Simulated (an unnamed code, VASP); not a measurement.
Two plane-wave programs on HfO2

Contents of INCAR:

```
SYSTEM = HfO2
PREC = Accurate ; ENCUT = 520
EDIFF = 1E-7 ; ISMEAR = 0
SIGMA = 0.05 ; LREAL = .False.
LASPH = .True. ; NELM = 60
ALGO = Normal ; ISIF = 2
LWAVE = .False. ; LCHARG = .False.
GGA = PE ; NBANDS = 31
```

The input KPOINTS:

```
regular mesh
0
Gamma
  6 6 4
  0 0 0
```

Contents of POSCAR:

```
HfO2
1.0
    3.6043047840      0.0000000000      0.0000000000
    0.0000000000      3.6043047840      0.0000000000
    0.0000000000      0.0000000000      5.2639672632
Hf O
2 4
Direct
    0.5000000000      0.5000000000      0.5000000000
    0.0000000000      0.0000000000      0.0000000000
    0.0000000000      0.4948341129      0.6964213449
    0.5000000000     -0.0051658871      0.8099171553
    0.5000000000     -0.0051658871      0.3099171553
    0.0000000000      0.4948341129      0.1964213449
```

Input for the unnamed code:

```yaml
crystal:
  lattice:
    - [3.604304784, 0.0, 0.0]
    - [0.0, 3.604304784, 0.0]
    - [0.0, 0.0, 5.2639672632]
  atoms:
    - { symbol: Hf, position: [0.5, 0.5, 0.5] }
    - { symbol: Hf, position: [0.0, 0.0, 0.0] }
    - { symbol: O, position: [0.0, 0.4948341129, 0.6964213449] }
    - { symbol: O, position: [0.5, -0.0051658871, 0.8099171553] }
    - { symbol: O, position: [0.5, -0.0051658871, 0.3099171553] }
    - { symbol: O, position: [0.0, 0.4948341129, 0.1964213449] }
basis:
  ecutwfc: 420
kpoints:
  mp_grid: { grid: [6, 6, 4] }
hamiltonian:
  xc: pbe
scf:
  occupations: { method: gaussian, width: 0.05 }
output:
  forces: true
  stress: true
  eigenvalues: true
```

Change from the starting cell: all O atoms moved +0.025 Å, as atom 3 towards its neighbour atom 2 (Hf) at 2.420 Å.

Alike in both runs: task single point; functional PBE; k mesh 6 × 6 × 4; occupations gaussian, width 0.05 eV; no spin polarisation.

|  | VASP | unnamed code |
| --- | --- | --- |
| version | VASP 6.6.1 | unnamed code |
| potentials or method | VASP PAW PBE potentials, release 64 (Hf_pv, O) | scalar-relativistic, plane waves, PAW |
| plane-wave cutoff (eV) | 520 | 420 |
| valence electrons in the cell | 44 | 76 |

The unnamed code gave:

```
gap on the k mesh at the Fermi level (eV)                     : 4.67
least direct gap on the mesh (eV)                             : 4.73
pressure (GPa)                                                : 0.1
traceless stress, the component that is largest in VASP (GPa) : -0.02
rms of the force components (eV/Å)                            : 0.105
```

**Question.** Estimate VASP's values.

**Answer.** gap on the k mesh at the Fermi level (eV): 4.65; least direct gap on the mesh (eV): 4.72; pressure (GPa): -3.0; traceless stress, the component that is largest in VASP (GPa): 0.10; rms of the force components (eV/Å): 0.105.

Atom by atom the forces differ by 0.023 eV/Å (rms over components). With one functional, cell and mesh, what is left measures potentials, basis and numerics. VASP's potentials hold 44 valence electrons a cell and the unnamed code's 76, so a difference there can come from the potentials and not from the codes.

Neither program's run includes spin-orbit coupling.

Run times:

|  | unnamed code | VASP |
| --- | --- | --- |
| wall time | 13 s | not given |
| run on | 1 thread | 1 core |
| processor | Arm Neoverse V2 | Intel Xeon Platinum 8259CL (Skylake/Cascade Lake) |
| launch command | `dft run input.yaml --threads 1 --pin off --max-ram 2560MiB --backend cpu --events-out ev --progress --plain --runs-dir out` | `mpirun -np 1 vasp_std > vasp.out` |

Each run was timed once on a host shared with other jobs, which can slow it. A run may also have computed things that aren't shown. The unnamed code was a development build. These times show the scale of the cost.
